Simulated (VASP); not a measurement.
Here is a VASP 6.6.1 calculation.

File INCAR:

```
SYSTEM = Si12AgN16
PREC = Accurate
ENCUT = 520
EDIFF = 1E-6
ISMEAR = -1
SIGMA = 0.01
LREAL = .False.
LASPH = .True.
NELM = 120
ALGO = Normal
ISIF = 2
LWAVE = .False.
LCHARG = .False.
GGA = PE
NBANDS = 90
NELECT = 138.0
GGA_COMPAT = .False.
```

The input KPOINTS:

```
Automatic mesh
0
Gamma
  1 1 1
  0 0 0
```

POSCAR

```
Si12AgN16
1.0
    7.6633883300      0.0000000000      0.0000000000
   -3.8316941700      6.6366889800      0.0000000000
    0.0000000000      0.0000000000      5.8522780000
Si N Ag
12 16 1
Direct
    0.2278099661      0.8219518824      0.3723172413
    0.4086443106      0.2316267953      0.1234532946
    0.8220400294      0.5920495916      0.1235312130
    0.1785233981      0.4070648795      0.3723085267
    0.5931838716      0.7725881106      0.3723259558
    0.7691804000      0.1782519873      0.1234464597
    0.2308526184      0.8229921602      0.8688018580
    0.4065618655      0.2285984780      0.6199784084
    0.8211586508      0.5940436582      0.6199479929
    0.1776640341      0.4090369472      0.8688382541
    0.5912342479      0.7697416611      0.8688714036
    0.7719819317      0.1791592168      0.6199900278
    0.3330956095      0.6672187010      0.3695653214
    0.6666995878      0.3339250953      0.1218768145
    0.9644740182      0.6683873560      0.3715486517
    0.2941313061      0.9653681255      0.1206972738
    0.6697696720      0.7058426294      0.1207304233
    0.3321553166      0.2974019132      0.3715549740
    0.0352413070      0.3300787496      0.1206359301
    0.7032150703      0.0359397586      0.3715190905
    0.3330909425      0.6672064961      0.8704070449
    0.6666728586      0.3339692438      0.6227410933
    0.9645456117      0.6714245633      0.8716496380
    0.2967761142      0.9652457753      0.6207078679
    0.6676801798      0.7038574527      0.6207656232
    0.3297604261      0.2950906703      0.8715857312
    0.0353067683      0.3325890375      0.6207839067
    0.7053562122      0.0358372979      0.8716450244
   -0.0001502172      0.0004681551     -0.0041363380
```

Potentials or basis: VASP PAW PBE potentials, release 64 (Si, N, Ag).

Run with:

```sh
$ cat potpaw_PBE.64/Si/POTCAR potpaw_PBE.64/N/POTCAR potpaw_PBE.64/Ag/POTCAR > POTCAR
$ mpirun -np 1 vasp_gam > vasp.out
```

(1) What does it give for the largest force?

Results:

(1) 0.031 eV/Å.

Caveat: the k points lie up to 1.07 Å⁻¹ apart, too coarse for converged energies, forces and pressures; the cell carries a net charge on a neutralising background, which shifts energy and pressure.

The PBE single point behind this (29 atoms in its input) needed 75 s of wall time on one MPI rank of Intel Xeon (Emerald Rapids). The host was shared, so the time is rough.
